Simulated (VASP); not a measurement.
A run of VASP 6.6.1 is set up as follows.

The input INCAR:

```
  PREC = Accurate
  ENCUT = 520
  EDIFF = 1E-6
  ISMEAR = -1
  SIGMA = 0.01
  LREAL = F
  LASPH = T
  NELM = 120
  ALGO = Normal
  ISIF = 2
  LWAVE = F
  LCHARG = F
  GGA = CA
  NBANDS = 88
  NELECT = 140.0
  GGA_COMPAT = F
```

File KPOINTS:

```
Automatic mesh
0
Gamma
  1 1 1
  0.25 0.25 0.25
```

The input POSCAR:

```
Si8AgO16
1.0
    0.0000000000      5.0813926894      7.0944098913
    5.0813926894      0.0000000000      7.0944098913
    5.0813926894      5.0813926894      0.0000000000
Si O Ag
8 16 1
Direct
    0.2642778240      0.2571066703      0.4323803629
    0.7291457197      0.7510536019      0.9776677625
    0.0750002010      0.6904804213      0.0968476601
    0.5861920539      0.1713533706      0.6248054381
    0.4102725937      0.8393129946      0.3683586637
    0.9286652506      0.3335237780      0.8591743756
   -0.0061012959      0.0082463262      0.2835071500
    0.5011797449      0.5031317206      0.7946456780
    0.1025475821      0.2522432746      0.6516202521
    0.5295548645      0.7590723007      0.1491741902
    0.4805376176      0.3457886024      0.7546549901
    0.9960737122      0.8290630798      0.2672960323
    0.4247873863      0.2572509018      0.4904999234
    0.8392783097      0.7397069191      1.1194169043
    0.1791179163      0.9061383853      0.3974291250
    0.7305157142      0.3607670936      0.8489079631
    0.0193968887      0.1591619552      0.0651197262
    0.5085826426      0.6617255440      0.5695370923
    0.3919824003      0.0410111383      0.3550898904
    0.8712025723      0.5491385272      0.8704487988
    0.3401634748      0.5989250427      0.9984861847
    0.7857868425      0.1524198731      0.4454232049
    0.1502997437      0.4511763587      0.2548167035
    0.6363787926      0.9534661495      0.7855675064
    0.0202356982     -0.0714074969      0.7628034719
```

Potentials or basis: VASP PAW LDA potentials, release 64 (Si, O, Ag).

Run with:

```bash
$ cat potpaw_LDA.64/Si/POTCAR potpaw_LDA.64/O/POTCAR potpaw_LDA.64/Ag/POTCAR > POTCAR
$ mpirun -np 1 vasp_std > vasp.out
```

What does it give for the largest force?

0.503 eV/Å.

Forces in eV/Å, atoms in the order of the input:
```
Si  -0.042  0.045  0.000
Si  -0.029 -0.077 -0.061
Si   0.171  0.187 -0.115
Si   0.013 -0.059  0.010
Si   0.045 -0.011 -0.019
Si  -0.070  0.010 -0.026
Si   0.096  0.099  0.038
Si  -0.178  0.056  0.036
O    0.123 -0.031  0.113
O    0.176  0.195  0.357
O   -0.177  0.071  0.288
O   -0.210 -0.148  0.285
O   -0.023  0.140 -0.234
O   -0.315 -0.058  0.203
O    0.074 -0.043  0.106
O    0.059 -0.092  0.226
O    0.044 -0.176 -0.270
O    0.096 -0.136 -0.270
O    0.171 -0.028 -0.236
O    0.147  0.011 -0.245
O   -0.112 -0.381 -0.308
O   -0.143  0.150 -0.269
O    0.100  0.085  0.235
O    0.092  0.149  0.185
Ag  -0.109  0.042 -0.030
```

Caveat: the cell carries a net charge on a neutralising background, which shifts energy and pressure.

The LDA single point behind this (25 atoms in its input) needed 6.1 min of wall time on one MPI rank of Intel Xeon 8481C. The host was shared, so the time is rough.
